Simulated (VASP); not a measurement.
Crystal: Ag3Sb2.

```xyz
10
Lattice="7.0922 0.0000 0.0000 0.0000 7.0922 0.0000 0.0000 0.0000 5.3413" Properties=species:S:1:pos:R:3 pbc="T T T"
Ag    6.1467    6.1467    1.5104
Ag    0.9454    0.9454    1.5104
Ag    0.9454    6.1467    4.1810
Ag    6.1467    0.9454    4.1810
Ag    3.5461    3.5461    2.4000
Ag    3.5461    3.5461    5.0706
Sb    0.0000    3.5461    0.0630
Sb    3.5461    0.0000    2.7336
Sb    0.0000    3.5461    2.7336
Sb    3.5461    0.0000    0.0630
```

The cell was generated, and may not be a known phase.

| Item | Value |
| --- | --- |
| Program | VASP 6.6.1 |
| Task | relaxation of cell and atoms |
| Functional | PBE |
| Potentials or basis | VASP PAW PBE potentials, release 64 (Ag, Sb) |
| Cutoff | 600 eV |
| k mesh | 3 × 3 × 3 |
| Occupations | gaussian, width 0.2 eV |
| Spin | no spin polarisation |

At the start: pressure 2.8 GPa; volume 26.87 Å³/atom.

Task: Where does the relaxation end?

Result: Over 23 steps the energy falls by 428.7 meV/atom and the volume is 26.48 Å³/atom (-1.4 %); space group P4_2cm (No. 101, to 0.1 Å) before, P4_2/mcm (No. 132, to 0.1 Å).

Step by step:
```
step  energy change (eV)  largest force (eV/Å)  pressure (GPa)  volume (Å³)
   1              0.0000                0.4598            2.81       268.66
   2             -1.9536                1.0592           -4.70       284.48
   3             -1.9609                1.0998           -4.90       285.16
   4             -3.0124                1.3435           -1.61       255.12
   5             -3.1628                1.3876            1.24       241.57
   6             -3.4945                0.5954            1.33       240.23
   7             -3.5971                0.3773            1.74       239.30
   8             -3.6642                0.3030            3.05       237.42
   9             -3.7576                0.3258           -2.27       261.73
  10             -3.8137                0.2619           -0.51       251.95
  11             -3.8497                0.2322           -0.42       252.24
  12             -3.9230                0.2590           -0.07       253.11
  13             -3.8610                0.7419            1.17       254.86
  14             -3.9379                0.3512            0.19       253.57
  15             -3.9674                0.3557            0.20       254.37
  16             -4.0558                0.3712            0.20       256.78
  17             -4.1889                0.3871            0.24       261.64
  18             -3.7105                1.2365            1.18       271.55
  19             -4.1995                0.3955            0.30       262.51
  20             -4.2684                0.1704           -0.40       266.15
  21             -4.2775                0.0756           -0.70       268.05
  22             -4.2766                0.0883            0.75       261.59
  23             -4.2869                0.0150           -0.02       264.83
```

Final structure:
```
Ag Sb
1.0
     6.34996    0.00000    0.00000
     0.00000    6.34996    0.00000
     0.00000    0.00000    6.56782
Ag Sb
6 4
Direct
  0.76924 0.76924 0.25795
  0.23076 0.23076 0.25795
  0.23076 0.76924 0.75795
  0.76924 0.23076 0.75795
  0.50000 0.50000 0.50729
  0.50000 0.50000 0.00729
  0.00000 0.50000 0.00762
  0.50000 0.00000 0.50762
  0.00000 0.50000 0.50762
  0.50000 0.00000 0.00762
```

Caveat: the k points lie up to 0.33 Å⁻¹ apart in the final cell, too coarse for converged energies and pressures of a metal; a cell axis changed by over 15 % at a fixed basis, so the end point is rough.

The PBE cell relaxation behind this (10 atoms in its input) took 23 min (wall time) on one MPI rank of AMD EPYC 9R45 (Zen 5). Launch command: `mpirun -np 1 vasp_std > vasp.out`. The host was shared with other jobs, which can slow a run.
